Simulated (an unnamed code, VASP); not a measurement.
**Al in VASP and in the unnamed code**

INCAR

```
SYSTEM = Al
  PREC = Accurate
  ENCUT = 400
  EDIFF = 1E-6
  ISMEAR = 1
  SIGMA = 0.1
  LREAL = .FALSE.
  LASPH = .TRUE.
  NELM = 120
  ALGO = Normal
  ISIF = 2
  LWAVE = .FALSE.
  LCHARG = .TRUE.
  LDIPOL = .TRUE.
  IDIPOL = 3
  DIPOL = 0.5 0.5 0.434
  GGA = PS
  IVDW = 12
  LELF = .TRUE.
  LVHAR = .TRUE.
  LVACPOTAV = .TRUE.
  NBANDS = 24
  GGA_COMPAT = .FALSE.
  NELMDL = -8
```

KPOINTS

```
Automatic mesh
0
G
  9 9 1
  0 0 0
```

The input POSCAR:

```
Al
1.0
    4.2021567195      2.4261163132      0.0000000000
   -4.2021567195      2.4261163132      0.0000000000
    0.0000000000      0.0000000000     21.4747325593
Al
9
Direct
   -0.0000003333     -0.0000003333      0.3259644785
    0.3333333333      0.6666670000      0.3259644785
    0.6666670000      0.3333333333      0.3259644785
    0.3333333333      0.9995593627      0.4341913794
    0.6671073040      0.6671073040      0.4341913794
   -0.0004406373      0.3333333333      0.4341913794
    0.6666666667      1.0000000000      0.5423687912
    0.0000000000      0.6666666667      0.5423687912
    0.3333333333      0.3333333333      0.5421549644
```

Input for the unnamed code:

```yaml
crystal:
  lattice:
    - [4.2021567195, 2.4261163132, 0.0]
    - [-4.2021567195, 2.4261163132, 0.0]
    - [0.0, 0.0, 21.4747325593]
  atoms:
    - { symbol: Al, position: [-3.333e-07, -3.333e-07, 0.3259644785] }
    - { symbol: Al, position: [0.3333333333, 0.666667, 0.3259644785] }
    - { symbol: Al, position: [0.666667, 0.3333333333, 0.3259644785] }
    - { symbol: Al, position: [0.3333333333, 0.9995593627, 0.4341913794] }
    - { symbol: Al, position: [0.667107304, 0.667107304, 0.4341913794] }
    - { symbol: Al, position: [-0.0004406373, 0.3333333333, 0.4341913794] }
    - { symbol: Al, position: [0.6666666667, 1.0, 0.5423687912] }
    - { symbol: Al, position: [0.0, 0.6666666667, 0.5423687912] }
    - { symbol: Al, position: [0.3333333333, 0.3333333333, 0.5421549644] }
basis:
  ecutwfc: 420
kpoints:
  mp_grid: { grid: [9, 9, 1] }
hamiltonian:
  xc: pbesol
  dispersion: d3bj
  pseudopotentials: { kind: paw, paw: { folder: soft_1 } }
scf:
  occupations: { method: methfessel_paxton, width: 0.1 }
  n_extra_bands: 9
  max_iter: 160
output:
  forces: true
  eigenvalues: true
  write_density: true
  write_potential: true
  elf: true
  volumetric_format: npy
efield:
  axis: 3
  dipole_correction: true
```

Alike in both runs: task single point; functional PBEsol; dispersion D3(BJ); k mesh 9 × 9 × 1; occupations methfessel-paxton of order 1, width 0.1 eV; no spin polarisation.

```csv
,VASP,unnamed code
version,VASP 6.6.1,unnamed code
potentials or method,"VASP PAW PBE potentials, release 64 (Al)","scalar-relativistic, plane waves, PAW"
plane-wave cutoff (eV),400,420
valence electrons in the cell,27,27
```

|  | VASP | unnamed code | unnamed code less VASP |
| --- | --- | --- | --- |
| gap on the k mesh at the Fermi level (eV) | none | none | - |
| rms of the force components (eV/Å) | 0.007 | 0.008 | +0.0013 |

VASP's potentials were made for PBE, not for PBEsol, and the unnamed code warns of the same on its side. Atom by atom the forces differ by 0.002 eV/Å (rms over components). A gap of «none» marks a metal or a gap that the smearing closes. The unnamed code's warnings: xc potential rough in thin density.

Run times:

|  | VASP | unnamed code |
| --- | --- | --- |
| wall time | not given | 4 s |
| run on | 1 core | 4 threads |
| processor | Intel Xeon Platinum 8375C (Ice Lake) | Intel Xeon Platinum 8124M (Skylake/Cascade Lake) |
| launch command | `mpirun -np 1 vasp_std > vasp.out` | `dft run input.yaml --threads 4 --pin off --max-ram 10240MiB --backend cpu --events-out ev --progress --plain --runs-dir out` |

Each run was timed once on a host shared with other jobs, which can slow it. A time includes anything else that the run computed. The unnamed code was a development build.
